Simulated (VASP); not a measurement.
# Zn (Fd-3m) in VASP: a series of runs, part 2 of 2

VASP 6.6.1. Earlier steps stand in the parts before.

## (4) Single point, r2SCAN (22.07 Å³/atom)

This run uses another cell than the first one, of 22.07 Å³/atom.

POSCAR reads:

```
Zn
1.0
    0.0000000000      2.8049535327      2.8049535327
    2.8049535327      0.0000000000      2.8049535327
    2.8049535327      2.8049535327      0.0000000000
Zn
2
Direct
    0.1250000000      0.1250000000      0.1250000000
    0.8750000000      0.8750000000      0.8750000000
```

INCAR.step1 reads:

```
SYSTEM = Zn
PREC = Accurate
ENCUT = 520
ISMEAR = -1
SIGMA = 0.1
LREAL = .False.
LASPH = .True.
NELM = 80
NBANDS = 19
GGA = PE
ALGO = Normal
EDIFF = 1E-4
LWAVE = .True.
LCHARG = .False.
```

INCAR.step2 reads:

```
SYSTEM = Zn
PREC = Accurate
ENCUT = 520
EDIFF = 1E-7
ISMEAR = -1
SIGMA = 0.1
LREAL = .False.
LASPH = .True.
NELM = 80
ALGO = Normal
ISIF = 2
LWAVE = .False.
LCHARG = .False.
METAGGA = R2SCAN
LMIXTAU = .True.
NBANDS = 19
ISTART = 1
```

KPOINTS reads:

```
Automatic mesh
0
Gamma
  11 11 11
  0 0 0
```

Potentials or basis: VASP PAW PBE potentials, release 64 (Zn).

Command:

```
> cat potpaw_PBE.64/Zn/POTCAR > POTCAR
> cp INCAR.step1 INCAR
> mpirun -np 1 vasp_std > vasp.out
> cp INCAR.step2 INCAR
> mpirun -np 1 vasp_std > vasp.out
```

OUTCAR:

```text
SYSTEM = Zn
   PREC = Accurate
   ENCUT = 520
   EDIFF = 1E-7
   ISMEAR = -1
   LREAL = .False.
   LASPH = .True.
   NELM = 80
   ISIF = 2
   METAGGA = R2SCAN
   ISTART = 1

 ion  position               nearest neighbor table
   1  0.125  0.125  0.125-   2 2.43   2 2.43   2 2.43   2 2.43
   2  0.875  0.875  0.875-   1 2.43   1 2.43   1 2.43   1 2.43

  LATTYP: Found a face centered cubic cell.
 ALAT       =     5.6099070654

  Lattice vectors:

 A1 = (   0.0000000000,   2.8049535327,   2.8049535327)
 A2 = (   2.8049535327,   0.0000000000,   2.8049535327)
 A3 = (   2.8049535327,   2.8049535327,   0.0000000000)

Analysis of symmetry for initial positions (statically):
=====================================================================
 Subroutine PRICEL returns:
 Original cell was already a primitive cell.

 Routine SETGRP: Setting up the symmetry group for a
 face centered cubic supercell.

 Subroutine GETGRP returns: Found 48 space group operations
 (whereof 12 operations were pure point group operations)
 out of a pool of 48 trial point group operations.

The static configuration has the point symmetry D_3d.
 The point group associated with its full space group is O_h .

Analysis of symmetry for dynamics (positions and initial velocities):
=====================================================================
 Subroutine PRICEL returns:
 Original cell was already a primitive cell.

 Routine SETGRP: Setting up the symmetry group for a
 face centered cubic supercell.

 Subroutine GETGRP returns: Found 48 space group operations
 (whereof 12 operations were pure point group operations)
 out of a pool of 48 trial point group operations.

The dynamic configuration has the point symmetry D_3d.
[... 105 lines left out ...]
   NFREE  =      0    steps in history (QN), initial steepest desc. (CG)
   ISIF   =      2    stress and relaxation
   ISYM   =      2    0-nonsym 1-usesym 2-fastsym
   POTIM  = 0.5000    time-step for ionic-motion
   TEBEG  =    0.0;   TEEND  =   0.0 temperature during run
   PSTRESS=    0.0 pullay stress
   NELECT =      24.0000    total number of electrons
   NUPDOWN=      -1.0000    fix difference up-down
   EMIN   =  10.00;   EMAX   =-10.00  energy-range for DOS
   EFERMI =   0.00;   METHOD = LEGACY
   ISMEAR =    -1;   SIGMA  =   0.10  broadening in eV -4-tet -1-fermi 0-gaus
   EFERMI_NEDOS =   21; number of points for ismear=-14 and -15
   IALGO  =     38    algorithm
   IMIX   =      4    mixing-type and parameters
     AMIX     =   0.40;   BMIX     =  1.00
     AMIX_MAG =   1.60;   BMIX_MAG =  1.00
  volume/ion in A,a.u.               =      22.07       148.93
  Fermi-wavevector in a.u.,A,eV,Ry     =   1.336215  2.525080 24.292790  1.785470
  Thomas-Fermi vector in A             =   2.464859
   LORBIT       =      0    0 simple, 1 ext, 2 COOP (PROOUT), +10 PAW based schemes
   METAGGA = R2SCAN    functional components
   LHFCALC =     F    Hartree Fock is set to
   AEXX    =    0.0000 exact exchange contribution
   IVDW    =     0    specifies the selected vdW correction
   LEPSILON=     F    determine dielectric tensor
   LRPA    =     F    only Hartree local field effects (RPA)
 non-spin polarized calculation
  energy-cutoff  :      520.00
  volume of cell :       44.14
 maximum number of plane-waves:      1243
 NGX is ok and might be reduce to    30

 number of electron      24.0000031 magnetization

 Free energy of the ion-electron system (eV)
  ---------------------------------------------------
  ext. energy  EPLUGINS =         0.00000000
  ---------------------------------------------------
  free energy    TOTEN  =       -16.67554169 eV

  energy without entropy =      -16.65138312  energy(sigma->0) =      -16.66346241

 E-fermi :   0.5985     XC(G=0): -10.1742

 val. band max:        0.4856646202   @ k =  -0.3636   0.4545   0.1818
 cond. band min:       0.6364619680   @ k =  -0.4545   0.3636   0.1818
 fundamental gap:      0.1507973478
 Fermi energy:         0.5984642460

 k-point     1 :       0.0000    0.0000    0.0000
  band No.  band energies     occupation
      1      -7.8000      2.00000
      2      -7.4743      2.00000
      3      -7.4743      2.00000
      4      -7.4743      2.00000
      5      -7.4263      2.00000
      6      -7.4263      2.00000
[... 505 lines left out ...]
      6      -7.1674      2.00000
[... 11 lines left out ...]
     18      10.5224      0.00000
     19      11.5766      0.00000

 [... further k-points ...]
[... 5 lines left out ...]
  --------------------------------------------------------------------------------------
  -------------------------------------------------------------------------------------
  Total        0.5237678      0.5237678      0.5237678     -0.0000000     -0.0000000      0.0000000
  in kB       19.0126371     19.0126371     19.0126371     -0.0000000     -0.0000000      0.0000000
  external PRESSURE =      19.0126371 kB  Pullay stress =       0.0000000 kB

 VOLUME and BASIS-vectors are now :
 -----------------------------------------------------------------------------
  energy-cutoff  :      520.00
  volume of cell :       44.14
      direct lattice vectors                 reciprocal lattice vectors
     0.000000000  2.804953533  2.804953533    -0.178256072  0.178256072  0.178256072
     2.804953533  0.000000000  2.804953533     0.178256072 -0.178256072  0.178256072
     2.804953533  2.804953533  0.000000000     0.178256072  0.178256072 -0.178256072

 POSITION                                       TOTAL-FORCE (eV/Angst)
 -----------------------------------------------------------------------------------
      0.70124      0.70124      0.70124        -0.000000     -0.000000     -0.000000
      4.90867      4.90867      4.90867         0.000000      0.000000      0.000000
 -----------------------------------------------------------------------------------
    total drift:                               -0.000000      0.000000      0.000000

  FREE ENERGIE OF THE ION-ELECTRON SYSTEM (eV)
  ---------------------------------------------------
  free  energy   TOTEN  =       -16.6755416925 eV

  energy  without entropy=      -16.6513831212  energy(sigma->0) =      -16.66346241
```

Run time: 3 min. Hardware: 1 thread of Intel Xeon 8481C, shared host; peak memory 0.19 GiB.

What came out:

- Free energy: -16.6755 eV
- Pressure: 1.9 GPa
- Band gap on the k mesh: zero (bands 12 and 13 overlap by 6.78 eV)

Caveat: the PAW data sets were made with another functional, which shifts forces and pressure a little.

## (5) Summary

```csv
cell,gap on the mesh (eV),pressure (GPa)
"a = 3.853 Å, angles 60.0°, 2 atoms",none,6.6
"a = 3.911 Å, angles 60.0°, 2 atoms",none,4.0
"a = 3.967 Å, angles 60.0°, 2 atoms",none,1.9
```

Alike in all rows: task single point; level r2SCAN; potentials or basis VASP PAW PBE potentials, release 64 (Zn); no spin polarisation; k mesh 11 × 11 × 11; cutoff (eV) 520; smearing fermi-dirac 0.1 eV.

Caveats: the PAW data sets were made with another functional, which shifts forces and pressure a little; the cell stands under pressure (at least some runs).

Total energies depend on the potentials used, so only differences within one code and one set of settings carry meaning.

The gap in the log of VASP goes by the Fermi energy; the results here count the filled bands.